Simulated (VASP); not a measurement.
# S (R-3) in VASP: further runs, part 2 of 2

VASP 6.6.1.

**3. Relaxation of cell and atoms, RPBE**

This run uses another cell than the first one, of 23.56 Å³/atom.

Input file INCAR:

```
  PREC = Accurate
  ENCUT = 600
  EDIFF = 1E-6
  ISMEAR = -1
  SIGMA = 0.05
  LREAL = F
  LASPH = T
  NELM = 80
  ALGO = Normal
  ISIF = 3
  LWAVE = F
  LCHARG = F
  GGA = RP
  IBRION = 2
  NSW = 80
  EDIFFG = -0.01
```

Input file KPOINTS:

```
Automatic mesh
0
Gamma
  5 5 5
```

Input file POSCAR:

```
S
1.0
    5.3830001089      3.1078765619      1.4083300000
   -5.3830001089      3.1078765619      1.4083300000
    0.0000000000     -6.2157531238      1.4083300000
S
6
Direct
    0.5845000000      0.3510000000      0.2465000000
    0.2465000000      0.5845000000      0.3510000000
    0.3510000000      0.2465000000      0.5845000000
    0.4155000000      0.6490000000      0.7535000000
    0.7535000000      0.4155000000      0.6490000000
    0.6490000000      0.7535000000      0.4155000000
```

Potentials or basis: VASP PAW PBE potentials, release 64 (S).

Run with:

```
cat potpaw_PBE.64/S/POTCAR > POTCAR
mpirun -np 1 vasp_std > vasp.out
```

OUTCAR:

```text
PREC = Accurate
   ENCUT = 600
   EDIFF = 1E-6
   ISMEAR = -1
   LREAL = F
   LASPH = T
   NELM = 80
   ISIF = 3
   GGA = RP
   IBRION = 2
   NSW = 80
   EDIFFG = -0.01

 ion  position               nearest neighbor table
   1  0.584  0.351  0.246-   5 2.07   6 2.07
   2  0.246  0.584  0.351-   4 2.07   6 2.07
   3  0.351  0.246  0.584-   5 2.07   4 2.07
   4  0.416  0.649  0.754-   2 2.07   3 2.07
   5  0.754  0.416  0.649-   1 2.07   3 2.07
   6  0.649  0.754  0.416-   2 2.07   1 2.07

  LATTYP: Found a trigonal (rhomboedric) cell.
 ALAT       =     6.3733021492
 COS(alpha) =    -0.4267561602

  Lattice vectors:

 A1 = (   5.3830001089,   3.1078765619,   1.4083300000)
 A2 = (  -5.3830001089,   3.1078765619,   1.4083300000)
 A3 = (   0.0000000000,  -6.2157531238,   1.4083300000)

Analysis of symmetry for initial positions (statically):
=====================================================================
[... 347 lines left out ...]
 fundamental gap:      2.6781289071
 Fermi energy:         0.0321310828

 k-point     1 :       0.0000    0.0000    0.0000
  band No.  band energies     occupation
      1     -17.1478      2.00000
      2     -15.5129      2.00000
      3     -15.5129      2.00000
      4     -12.1759      2.00000
      5     -12.1759      2.00000
      6      -9.5246      2.00000
[... 603 lines left out ...]
--------------------------------------- Ionic step       16  -------------------------------------------

 number of electron      35.9999999 magnetization

 Free energy of the ion-electron system (eV)
  ---------------------------------------------------
  ext. energy  EPLUGINS =         0.00000000
  ---------------------------------------------------
  free energy    TOTEN  =       -23.19522067 eV

  energy without entropy =      -23.19522067  energy(sigma->0) =      -23.19522067

 E-fermi :  -0.0933     XC(G=0):  -5.8424

 val. band max:       -1.2584177503   @ k =   0.2000   0.2000   0.2000
 cond. band min:       1.3757364541   @ k =  -0.4000   0.4000   0.2000
 fundamental gap:      2.6341542044
 Fermi energy:        -0.0933476419

 k-point     1 :       0.0000    0.0000    0.0000
  band No.  band energies     occupation
      1     -17.2713      2.00000
      2     -15.6448      2.00000
      3     -15.6448      2.00000
      4     -12.3056      2.00000
      5     -12.3056      2.00000
      6      -9.6203      2.00000
[... 597 lines left out ...]
  FREE ENERGIE OF THE ION-ELECTRON SYSTEM (eV)
  ---------------------------------------------------
  free  energy   TOTEN  =       -23.1952206692 eV

  energy  without entropy=      -23.1952206692  energy(sigma->0) =      -23.19522067

 reached required accuracy - stopping structural energy minimisation
```

OSZICAR:

```text
N       E                     dE             d eps       ncg     rms          rms(c)
DAV:   1     0.245154116978E+03    0.24515E+03   -0.17154E+04  1012   0.157E+03
DAV:   2    -0.269564683699E+01   -0.24785E+03   -0.24295E+03  1382   0.259E+02
DAV:   3    -0.222117380371E+02   -0.19516E+02   -0.19427E+02  1246   0.798E+01
[... 168 lines left out ...]
DAV:   5    -0.231952444617E+02    0.41857E-03   -0.97515E-04  1308   0.173E-01    0.844E-02
DAV:   6    -0.231952295539E+02    0.14908E-04   -0.99334E-05  1280   0.556E-02    0.381E-02
DAV:   7    -0.231952240292E+02    0.55248E-05   -0.88618E-06  1386   0.186E-02    0.239E-02
DAV:   8    -0.231952212808E+02    0.27484E-05   -0.17700E-06   936   0.858E-03    0.536E-03
DAV:   9    -0.231952206692E+02    0.61151E-06   -0.60745E-07   878   0.445E-03
  16 F= -.23195221E+02 E0= -.23195221E+02  d E =-.627468E-02
```

It took 16 min on 1 thread of Intel Xeon 6975P-C (Granite Rapids), shared host; peak memory 0.44 GiB.

What came out:

| Property | Result |
| --- | --- |
| Free energy | -23.1952 eV |
| Relaxed volume | 42.49 Å³/atom |
| Relaxed cell | a = 7.366 Å, b = 7.366 Å, c = 7.366 Å, α = 113.30°, β = 113.30°, γ = 113.30° |
| Space group after relaxing (to 0.1 Å) | R-3 (No. 148) |
| Energy gained by relaxing | 114.3 meV/atom |
| Ionic steps | 16 |
| Pressure after relaxing | 0.0 GPa |
| Largest force after relaxing | 0.008 eV/Å |
| Band gap on the k mesh | 2.63 eV (least direct gap 2.70 eV) |

Forces in eV/Å, atoms in the order of the input:
```
S   -0.002 -0.005 -0.006
S    0.006  0.000 -0.006
S   -0.003  0.005 -0.006
S    0.002  0.005  0.006
S   -0.006  0.000  0.006
S    0.003 -0.005  0.006
```

The path:
| step | energy change (eV) | largest force (eV/Å) | pressure (GPa) | volume (Å³) |
| --- | --- | --- | --- | --- |
| 1 | 0.0000 | 0.0797 | 3.67 | 141.37 |
| 2 | -0.0838 | 0.8931 | -0.78 | 152.68 |
| 3 | -0.0928 | 0.6818 | 0.18 | 149.83 |
| 4 | -0.2270 | 0.5134 | 0.23 | 157.28 |
| 5 | -0.4473 | 0.4021 | 0.95 | 180.87 |
| 6 | -0.4579 | 0.6667 | 1.31 | 190.67 |
| 7 | -0.5304 | 0.4668 | 0.33 | 201.88 |
| 8 | -0.5780 | 0.4536 | -0.87 | 220.67 |
| 9 | -0.6470 | 0.2408 | -0.38 | 229.27 |
| 10 | -0.6770 | 0.0646 | 0.25 | 240.64 |
| 11 | -0.6772 | 0.0418 | 0.21 | 239.80 |
| 12 | -0.6772 | 0.0522 | 0.23 | 240.19 |
| 13 | -0.6791 | 0.0885 | 0.07 | 243.92 |
| 14 | -0.6793 | 0.1191 | 0.00 | 245.74 |
| 15 | -0.6825 | 0.0757 | 0.01 | 248.98 |
| 16 | -0.6856 | 0.0083 | 0.03 | 254.95 |

Final structure:
```
S
1.0
     6.15349    3.55272    1.94364
    -6.15349    3.55272    1.94364
     0.00000   -7.10544    1.94364
S
6
Direct
  0.59193 0.38774 0.29257
  0.29257 0.59193 0.38774
  0.38774 0.29257 0.59193
  0.40807 0.61226 0.70743
  0.70743 0.40807 0.61226
  0.61226 0.70743 0.40807
```

Caveat: the volume moved by over 15 % at a fixed basis, so the end points are rough; this functional lacks dispersion, which holds the molecules together, so the pressure and a relaxed volume are unreliable; the PAW data sets were made with another functional, which shifts forces and pressure a little; this functional lacks dispersion, which binds layers or chains, so the pressure and a relaxed spacing across them are unreliable. A k mesh can miss the band edges.

**4. Single point, RPBE**

Input file INCAR:

```
PREC     = Accurate       # precision mode
ENCUT    = 520            # plane-wave cutoff, eV
EDIFF    = 1E-7           # SCF threshold, eV
ISMEAR   = -1             # smearing method
SIGMA    = 0.05           # smearing width, eV
LREAL    = F              # projectors in reciprocal space
LASPH    = T              # aspherical terms in the spheres
NELM     = 80             # most SCF steps
ALGO     = Normal         # electronic algorithm
ISIF     = 2              # what is computed and relaxed
LWAVE    = F              # write WAVECAR
LCHARG   = T              # write CHGCAR
GGA      = RP             # functional
LELF     = T              # ELF
LVHAR    = T            
NBANDS   = 27             # bands
```

Input file KPOINTS:

```
Automatic mesh
0
Gamma
  6 6 6
```

Input file POSCAR:

```
S
1.0
    6.3134323000      3.6450618379      2.0356019577
   -6.3134323000      3.6450618379      2.0356019577
    0.0000000000     -7.2901236759      2.0356019577
S
6
Direct
    0.5914202681      0.3909341454      0.2987869586
    0.2987869586      0.5914202681      0.3909341454
    0.3909341454      0.2987869586      0.5914202681
    0.4085797319      0.6090658546      0.7012130414
    0.7012130414      0.4085797319      0.6090658546
    0.6090658546      0.7012130414      0.4085797319
```

Run with:

```
cat potpaw_PBE.64/S/POTCAR > POTCAR
mpirun -np 1 vasp_std > vasp.out
```

It took 3.5 min on 1 thread of Intel Xeon 6975P-C (Granite Rapids), shared host; peak memory 0.52 GiB.

Results (log left out):

```
Free energy            : -23.2217 eV
Pressure               : -0.3 GPa
Largest force          : 0.158 eV/Å
Band gap on the k mesh : 2.64 eV (least direct gap 2.71 eV)
```

Forces in eV/Å, atoms in the order of the input:
```
S   -0.079 -0.088  0.105
S    0.116 -0.025  0.105
S   -0.036  0.112  0.105
S    0.079  0.088 -0.105
S   -0.116  0.025 -0.105
S    0.036 -0.112 -0.105
```

Stress tensor (GPa, compression positive):
```
-0.41  0.00  0.00
 0.00 -0.41  0.00
 0.00  0.00 -0.18
```

Levels at points of the mesh, in eV from the valence-band top:
```
           k point  band 16  band 17  band 18  band 19  band 20  band 21
(0.00, 0.00, 0.00)    -0.59    -0.59    -0.18     2.72     2.72     3.76
(0.50, 0.00, 0.00)    -0.62    -0.60     0.00     2.77     2.89     3.49
(0.50, 0.50, 0.00)    -0.62    -0.57    -0.16     2.64     2.98     3.63
(0.50, 0.50, 0.50)    -0.60    -0.60    -0.03     2.68     2.68     3.89
```

Caveat: this functional lacks dispersion, which holds the molecules together, so the pressure and a relaxed volume are unreliable; the PAW data sets were made with another functional, which shifts forces and pressure a little; this functional lacks dispersion, which binds layers or chains, so the pressure and a relaxed spacing across them are unreliable. A k mesh can miss the band edges.

**5. Overview**

| task | cell | k mesh | cutoff (eV) | gap on the mesh (eV) | pressure (GPa) | largest force (eV/Å) |
| --- | --- | --- | --- | --- | --- | --- |
| single point | a = 7.569 Å, angles 113.0°, 6 atoms, atomic positions A | 5 × 5 × 5 | 520 | 2.65 | -0.3 | 0.16 |
| relaxation of cell and atoms | relaxed from a = 6.373 Å, angles 115.3°, 6 atoms, atomic positions B | 5 × 5 × 5 | 600 | 2.63 | 0.0 | 0.01 |
| single point | a = 7.569 Å, angles 113.0°, 6 atoms, atomic positions A | 6 × 6 × 6 | 520 | 2.64 | -0.3 | 0.16 |

Alike in all rows: level RPBE; potentials or basis VASP PAW PBE potentials, release 64 (S); no spin polarisation; smearing fermi-dirac 0.05 eV.

Caveats: this functional lacks dispersion, which holds the molecules together, so the pressure and a relaxed volume are unreliable; the PAW data sets were made with another functional, which shifts forces and pressure a little; this functional lacks dispersion, which binds layers or chains, so the pressure and a relaxed spacing across them are unreliable; the volume moved by over 15 % at a fixed basis, so the end points are rough (at least some runs).

Total energies depend on the potentials used, so only differences within one code and one set of settings carry meaning.
